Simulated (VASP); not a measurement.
The system is Ti.

```
Ti
1.0
     0.00000    2.02681    2.02681
     2.02681    0.00000    2.02681
     2.02681    2.02681    0.00000
Ti
1
Direct
  0.00000 0.00000 0.00000
```

This isn't the form of Ti at room conditions, which is hcp.

Base run:

```yaml
Program: VASP 6.6.1
Functional: PBE
Potentials_or_basis: VASP PAW PBE potentials, release 64 (Ti_sv)
Cutoff: 400 eV
k_mesh: 14 × 14 × 14
Occupations: fermi-dirac, width 0.03 eV
Spin: no spin polarisation
```

Its results: band gap on the k mesh zero (bands 6 and 7 overlap by 1.32 eV); pressure 3.8 GPa.

Task: The run is repeated on the same cell with these changes: cutoff from 400 eV to 500 eV; further incar settings from ALGO = Normal; EDIFF = 1e-08; NBANDS = 12 to ALGO = Normal; EDIFF = 1e-06; NBANDS = 12. What comes out?

Result: Band gap on the k mesh zero (bands 6 and 7 overlap by 1.33 eV); pressure 4.6 GPa.

Caveats: the cell stands under pressure.

Timing: of two timed runs behind this, the shorter took 18 s of wall time and the longer 19 s, on one MPI rank of Intel Xeon Platinum 8259CL (Skylake/Cascade Lake). Among them: PBE single point, 18 s. Launch command: `mpirun -np 1 vasp_std > vasp.out`. The hosts were shared, so the times are rough.
